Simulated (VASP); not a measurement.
Here is a VASP 6.6.1 calculation.

INCAR

```
SYSTEM = Sc
PREC = Accurate
ENCUT = 400
EDIFF = 1E-6
ISMEAR = 1
SIGMA = 0.1
LREAL = .FALSE.
LASPH = .TRUE.
NELM = 120
ALGO = Normal
ISIF = 2
LWAVE = .FALSE.
LCHARG = .TRUE.
LDIPOL = .TRUE.
IDIPOL = 3
DIPOL = 0.5 0.5 0.443
GGA = PE
IVDW = 12
LELF = .TRUE.
LVHAR = .TRUE.
LVACPOTAV = .TRUE.
NBANDS = 30
GGA_COMPAT = .FALSE.
NELMDL = -8
```

KPOINTS

```
regular mesh
0
G
  18 18 1
  0 0 0
```

Contents of POSCAR:

```
Sc
1.0
    3.2065012523      0.0000000000      0.0000000000
   -1.6032506262      2.7769115417      0.0000000000
    0.0000000000      0.0000000000     24.5229907786
Sc
4
Direct
    0.6666666667      0.3333333333      0.2854464230
    0.3333333333      0.6666666667      0.3890902005
    0.6666666667      0.3333333333      0.4942074370
    0.3333333333      0.6666666667      0.6037420556
```

Potentials or basis: VASP PAW PBE potentials, release 64 (Sc_sv).

Launch:

```sh
$ cat potpaw_PBE.64/Sc_sv/POTCAR > POTCAR
$ mpirun -np 1 vasp_std > vasp.out
```

Estimate the dispersion energy per atom.

-0.316 eV.

What does it give for the largest force?

0.282 eV/Å.

Estimate the band gap on the k mesh.

zero (bands 22 and 23 overlap by 0.17 eV).

Forces on the atoms (eV/Å):
```
Sc   0.000  0.000  0.009
Sc   0.000  0.000 -0.049
Sc   0.000  0.000  0.282
Sc   0.000  0.000 -0.243
```

Run time: the PBE+D3(BJ) single point behind this (4 atoms in its input) took 5.7 min (wall time) on one MPI rank of Intel Xeon 8481C. The host was shared, so the time is rough.
